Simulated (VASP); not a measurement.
# SiB2 (Pmmn) in VASP: relaxation of cell and atoms with PBE

Aim: the relaxation of cell and atoms of SiB2 with PBE.

Everything below comes from runs of VASP 6.6.1. Logs are shortened: lines on timing, memory, paths and dates and some standing lists are left out, and cuts for length are marked.

### Step 1. The cell of the first run

Symmetry: Pmmn, No. 59, orthorhombic system. Conventional cell: a = 2.958 Å, b = 4.777 Å, c = 3.737 Å, α = 90.00°, β = 90.00°, γ = 90.00°. Within 2.7 Å of Si (site symmetry mm2) lie 8 B at 2.04 to 2.28 Å. Within 2.4 Å of B (site symmetry m) lie 3 B at 1.78 to 1.88 Å and 4 Si at 2.04 to 2.28 Å.

### Step 2. Relaxation of cell and atoms, PBE

INCAR

```
  PREC = Accurate
  ENCUT = 600
  EDIFF = 1E-6
  ISMEAR = 0
  SIGMA = 0.1
  LREAL = False
  LASPH = True
  NELM = 80
  ALGO = Normal
  ISIF = 3
  LWAVE = False
  LCHARG = False
  GGA = PE
  IBRION = 2
  NSW = 100
  EDIFFG = -0.01
```

KPOINTS

```
Automatic mesh
0
Gamma
  10 6 8
```

POSCAR

```
SiB2
1.0
    2.9584300259      0.0000000000      0.0000000000
    0.0000000000      4.7767514804      0.0000000000
    0.0000000000      0.0000000000      3.7374678344
Si B
2 4
Direct
    0.5000000000      0.5000000000      0.1302877244
    0.0000000000      0.0000000000      0.8697122756
    0.5000000000      0.6972824294      0.6141340792
    0.5000000000      0.3027175706      0.6141340792
    0.0000000000      0.1972824294      0.3858659208
    0.0000000000      0.8027175706      0.3858659208
```

Potentials or basis: VASP PAW PBE potentials, release 64 (Si, B).

Launch:

```sh
$ cat potpaw_PBE.64/Si/POTCAR potpaw_PBE.64/B/POTCAR > POTCAR
$ mpirun -np 1 vasp_std > vasp.out
```

OUTCAR:

```text
PREC = Accurate
   ENCUT = 600
   EDIFF = 1E-6
   ISMEAR = 0
   LREAL = False
   LASPH = True
   NELM = 80
   ISIF = 3
   GGA = PE
   IBRION = 2
   NSW = 100
   EDIFFG = -0.01

 ion  position               nearest neighbor table
   1  0.500  0.500  0.130-   3 2.04   4 2.04   3 2.15   4 2.15   5 2.28   6 2.28   5 2.28   6 2.28
                             2 2.97   2 2.97   2 2.97   2 2.97
   2  0.000  0.000  0.870-   5 2.04   6 2.04   5 2.15   6 2.15   3 2.28   4 2.28   3 2.28   4 2.28
                             1 2.97   1 2.97   1 2.97   1 2.97
   3  0.500  0.697  0.614-   6 1.78   6 1.78   4 1.88   1 2.04   1 2.15   2 2.28   2 2.28
   4  0.500  0.303  0.614-   5 1.78   5 1.78   3 1.88   1 2.04   1 2.15   2 2.28   2 2.28
   5  0.000  0.197  0.386-   4 1.78   4 1.78   6 1.88   2 2.04   2 2.15   1 2.28   1 2.28
   6  0.000  0.803  0.386-   3 1.78   3 1.78   5 1.88   2 2.04   2 2.15   1 2.28   1 2.28

  LATTYP: Found a simple orthorhombic cell.
 ALAT       =     2.9584300259
 B/A-ratio  =     1.2633281172
 C/A-ratio  =     1.6146237831

  Lattice vectors:

 A1 = (  -2.9584300259,   0.0000000000,   0.0000000000)
 A2 = (   0.0000000000,   0.0000000000,   3.7374678344)
 A3 = (   0.0000000000,   4.7767514804,   0.0000000000)

Analysis of symmetry for initial positions (statically):
=====================================================================
 Subroutine PRICEL returns:
 Original cell was already a primitive cell.

 Routine SETGRP: Setting up the symmetry group for a
 simple orthorhombic supercell.

 Subroutine GETGRP returns: Found  8 space group operations
 (whereof  4 operations were pure point group operations)
 out of a pool of  8 trial point group operations.

The static configuration has the point symmetry C_2v.
 The point group associated with its full space group is D_2h.

Analysis of symmetry for dynamics (positions and initial velocities):
=====================================================================
 Subroutine PRICEL returns:
 Original cell was already a primitive cell.

 Routine SETGRP: Setting up the symmetry group for a
 simple orthorhombic supercell.

 Subroutine GETGRP returns: Found  8 space group operations
 (whereof  4 operations were pure point group operations)
 out of a pool of  8 trial point group operations.

The dynamic configuration has the point symmetry C_2v.
 The point group associated with its full space group is D_2h.

 Subroutine INISYM returns: Found  8 space group operations
 (whereof  4 operations are pure point group operations),
 and found     1 'primitive' translations

----------------------------------------------------------------------------------------

                                     Primitive cell

  volume of cell :      52.8167

  direct lattice vectors                    reciprocal lattice vectors
     2.958430026  0.000000000  0.000000000     0.338017121  0.000000000  0.000000000
     0.000000000  4.776751480  0.000000000     0.000000000  0.209347295  0.000000000
     0.000000000  0.000000000  3.737467834     0.000000000  0.000000000  0.267560831

  length of vectors
     2.958430026  4.776751480  3.737467834     0.338017121  0.209347295  0.267560831

  position of ions in fractional coordinates (direct lattice)
     0.500000000  0.500000000  0.130287724
     0.000000000  0.000000000  0.869712276
     0.500000000  0.697282429  0.614134079
     0.500000000  0.302717571  0.614134079
     0.000000000  0.197282429  0.385865921
     0.000000000  0.802717571  0.385865921

  ion indices of the primitive-cell ions
   primitive index   ion index
                 1           1
                 2           2
                 3           3
                 4           4
                 5           5
                 6           6

----------------------------------------------------------------------------------------

 KPOINTS: Automatic mesh

Automatic generation of k-mesh.
 Grid dimensions read from file:
 generate k-points for:   10    6    8

 Generating k-lattice:

  Cartesian coordinates                     Fractional coordinates (reciprocal lattice)
     0.033801712  0.000000000  0.000000000     0.100000000  0.000000000  0.000000000
     0.000000000  0.034891216  0.000000000     0.000000000  0.166666667  0.000000000
     0.000000000  0.000000000  0.033445104     0.000000000  0.000000000  0.125000000

  Length of vectors
     0.033801712  0.034891216  0.033445104

  Shift w.r.t. Gamma in fractional coordinates (k-lattice)
     0.000000000  0.000000000  0.000000000

 Subroutine IBZKPT returns following result:
 ===========================================

 Found    120 irreducible k-points:

 Following reciprocal coordinates:
            Coordinates               Weight
  0.000000  0.000000  0.000000      1.000000
  0.100000  0.000000  0.000000      2.000000
  0.200000  0.000000  0.000000      2.000000
  0.300000  0.000000  0.000000      2.000000
  0.400000  0.000000  0.000000      2.000000
  0.500000  0.000000  0.000000      1.000000
[... 16 lines left out ...]
  0.400000  0.500000  0.000000      2.000000
  0.500000  0.500000  0.000000      1.000000
 [... further k-points ...]
   k-points           NKPTS =    120   k-points in BZ     NKDIM =    120   number of bands    NBANDS=     14
   number of dos      NEDOS =    301   number of ions     NIONS =      6
   total plane-waves  NPLWV =  28800
   dimension x,y,z NGX =    24 NGY =   40 NGZ =   30
   dimension x,y,z NGXF=    48 NGYF=   80 NGZF=   60
   ions per type =               2   4
   NGX,Y,Z   is equivalent  to a cutoff of  13.49, 13.92, 13.34 a.u.
   NGXF,Y,Z  is equivalent  to a cutoff of  26.97, 27.84, 26.69 a.u.
 SYSTEM =  unknown system
   PREC   = accura    normal or accurate (medium, high low for compatibility)
   ISTART =      0    job   : 0-new  1-cont  2-samecut
   ICHARG =      2    charge: 1-file 2-atom 10-const
   ISPIN  =      1    spin polarized calculation?
   LNONCOLLINEAR =      F non collinear calculations
   LSORBIT =      F    spin-orbit coupling
   LASPH  =      T    aspherical Exc in radial PAW
   ENCUT  =  600.0 eV  44.10 Ry    6.64 a.u.   5.91  9.54  7.46*2*pi/ulx,y,z
   NELM   =     80;   NELMIN=  2; NELMDL= -5     # of ELM steps
   EDIFF  = 0.1E-05   stopping-criterion for ELM
   LREAL  =      F    real-space projection
   EDIFFG = -.1E-01   stopping-criterion for IOM
   NSW    =    100    number of steps for IOM
   IBRION =      2    ionic relax: 0-MD 1-quasi-New 2-CG
   NFREE  =      1    steps in history (QN), initial steepest desc. (CG)
   ISIF   =      3    stress and relaxation
   ISYM   =      2    0-nonsym 1-usesym 2-fastsym
   POTIM  = 0.5000    time-step for ionic-motion
   TEBEG  =    0.0;   TEEND  =   0.0 temperature during run
   PSTRESS=    0.0 pullay stress
   NELECT =      20.0000    total number of electrons
   NUPDOWN=      -1.0000    fix difference up-down
   EMIN   =  10.00;   EMAX   =-10.00  energy-range for DOS
   EFERMI =   0.00;   METHOD = LEGACY
   ISMEAR =     0;   SIGMA  =   0.10  broadening in eV -4-tet -1-fermi 0-gaus
   EFERMI_NEDOS =   21; number of points for ismear=-14 and -15
   IALGO  =     38    algorithm
   IMIX   =      4    mixing-type and parameters
     AMIX     =   0.40;   BMIX     =  1.00
     AMIX_MAG =   1.60;   BMIX_MAG =  1.00
  volume/ion in A,a.u.               =       8.80        59.40
  Fermi-wavevector in a.u.,A,eV,Ry     =   1.184389  2.238171 19.085943  1.402777
  Thomas-Fermi vector in A             =   2.320604
   LORBIT       =      0    0 simple, 1 ext, 2 COOP (PROOUT), +10 PAW based schemes
   GGA     = PE    functional components
   LHFCALC =     F    Hartree Fock is set to
   AEXX    =    0.0000 exact exchange contribution
   IVDW    =     0    specifies the selected vdW correction
   LEPSILON=     F    determine dielectric tensor
   LRPA    =     F    only Hartree local field effects (RPA)
 conjugate gradient relaxation of ions
 non-spin polarized calculation
 Gauss-broadening in eV      SIGMA  =   0.10
  energy-cutoff  :      600.00
  volume of cell :       52.82
 maximum number of plane-waves:      1796
 NGX is ok and might be reduce to    24
   NGX = 11   NGY = 19   NGZ = 15

--------------------------------------- Ionic step        1  -------------------------------------------

 number of electron      20.0000000 magnetization

 Free energy of the ion-electron system (eV)
  ---------------------------------------------------
  ext. energy  EPLUGINS =         0.00000000
  ---------------------------------------------------
  free energy    TOTEN  =       -34.84130622 eV

  energy without entropy =      -34.83757969  energy(sigma->0) =      -34.83944295

------------------------ aborting loop because EDIFF is reached ----------------------------------------

  FORCE on cell =-STRESS in cart. coord.  units (eV):
  Direction    XX          YY          ZZ          XY          YZ          ZX
  --------------------------------------------------------------------------------------
  -------------------------------------------------------------------------------------
  Total       -0.0052451     -0.3168409     -0.2474203      0.0000000      0.0000000      0.0000000
  in kB       -0.1591089     -9.6112609     -7.5054109      0.0000000      0.0000000      0.0000000
  external PRESSURE =      -5.7585935 kB  Pullay stress =       0.0000000 kB
[... 185 lines left out ...]
  energy  without entropy=      -34.8385561051  energy(sigma->0) =      -34.84038685

--------------------------------------- Ionic step        6  -------------------------------------------

 number of electron      20.0000000 magnetization

 Free energy of the ion-electron system (eV)
  ---------------------------------------------------
  ext. energy  EPLUGINS =         0.00000000
  ---------------------------------------------------
  free energy    TOTEN  =       -34.84229532 eV

  energy without entropy =      -34.83857829  energy(sigma->0) =      -34.84043680

 E-fermi :   9.6839     XC(G=0): -11.8521

 val. band max:        9.6717821581   @ k =   0.2000   0.0000   0.1250
 cond. band min:       9.7023262282   @ k =   0.3000   0.0000   0.1250
 fundamental gap:      0.0305440701
 Fermi energy:         9.6838621804

 k-point     1 :       0.0000    0.0000    0.0000
  band No.  band energies     occupation
      1      -6.6669      2.00000
      2      -1.4384      2.00000
      3      -0.9297      2.00000
      4       2.4667      2.00000
      5       2.5084      2.00000
      6       5.6143      2.00000
      7       7.0230      2.00000
      8       7.6878      2.00000
      9       7.8112      2.00000
     10       9.0778      2.00000
     11       9.0795      2.00000
     12      11.7462      0.00000
     13      14.0196      0.00000
     14      14.7062      0.00000
[... 375 lines left out ...]
 k-point    24 :       0.5000    0.5000    0.0000
  band No.  band energies     occupation
      1      -2.4654      2.00000
      2      -2.4654      2.00000
      3      -0.7420      2.00000
      4      -0.7420      2.00000
      5       4.6599      2.00000
      6       4.6599      2.00000
      7       6.7147      2.00000
      8       6.7147      2.00000
      9       7.5113      2.00000
     10       7.5113      2.00000
     11       9.9275      0.00057
     12       9.9275      0.00057
     13      10.2297      0.00000
     14      10.2297      0.00000

 [... further k-points ...]

------------------------ aborting loop because EDIFF is reached ----------------------------------------

  FORCE on cell =-STRESS in cart. coord.  units (eV):
  Direction    XX          YY          ZZ          XY          YZ          ZX
  --------------------------------------------------------------------------------------
  -------------------------------------------------------------------------------------
  Total        0.0047284      0.0033750     -0.0100669      0.0000000      0.0000000      0.0000000
  in kB        0.1438742      0.1026946     -0.3063101      0.0000000      0.0000000      0.0000000
  external PRESSURE =      -0.0199138 kB  Pullay stress =       0.0000000 kB
[... 21 lines left out ...]
  FREE ENERGIE OF THE ION-ELECTRON SYSTEM (eV)
  ---------------------------------------------------
  free  energy   TOTEN  =       -34.8422953185 eV

  energy  without entropy=      -34.8385782879  energy(sigma->0) =      -34.84043680

 reached required accuracy - stopping structural energy minimisation
```

Wall time 5.7 min (1 thread of Intel Xeon 8259CL, shared host); peak memory 0.24 GiB.

What came out:

```yaml
Free_energy: -34.8423 eV
Relaxed_volume: 8.78 Å³/atom
Relaxed_cell: a = 2.958 Å, b = 4.766 Å, c = 3.735 Å, α = 90.00°, β = 90.00°, γ = 90.00°
Space_group_after_relaxing_to_0.1_Å: Pmmn (No. 59)
Energy_gained_by_relaxing: 0.2 meV/atom
Ionic_steps: 6
Pressure_after_relaxing: 0.0 GPa
Band_gap_on_the_k_mesh: zero (bands 10 and 11 overlap by 3.83 eV)
```

Forces in eV/Å, atoms in the order of the input:
```
Si   0.000  0.000  0.003
Si   0.000  0.000 -0.003
B    0.000  0.003  0.000
B    0.000 -0.003  0.000
B    0.000  0.003  0.000
B    0.000 -0.003  0.000
```

The path:
| step | energy change (eV) | largest force (eV/Å) | pressure (GPa) | volume (Å³) |
| --- | --- | --- | --- | --- |
| 1 | 0.0000 | 0.0889 | -0.58 | 52.82 |
| 2 | -0.0004 | 0.0621 | 0.49 | 52.58 |
| 3 | -0.0007 | 0.0323 | 0.08 | 52.67 |
| 4 | -0.0009 | 0.0184 | 0.03 | 52.67 |
| 5 | -0.0009 | 0.0173 | -0.01 | 52.66 |
| 6 | -0.0010 | 0.0029 | 0.00 | 52.66 |

Final structure:
```cif
data_structure
_symmetry_space_group_name_H-M 'P 1'
_symmetry_Int_Tables_number 1
_cell_length_a 2.9576
_cell_length_b 4.7662
_cell_length_c 3.7354
_cell_angle_alpha 90.000
_cell_angle_beta 90.000
_cell_angle_gamma 90.000
_cell_volume 52.66
loop_
_atom_site_label
_atom_site_type_symbol
_atom_site_fract_x
_atom_site_fract_y
_atom_site_fract_z
_atom_site_occupancy
Si1 Si 0.50000 0.50000 0.13216 1
Si2 Si 0.00000 0.00000 0.86784 1
B1 B 0.50000 0.69715 0.61489 1
B2 B 0.50000 0.30285 0.61489 1
B3 B 0.00000 0.19715 0.38511 1
B4 B 0.00000 0.80285 0.38511 1
```

The gap in the log of VASP goes by the Fermi energy; the results here count the filled bands.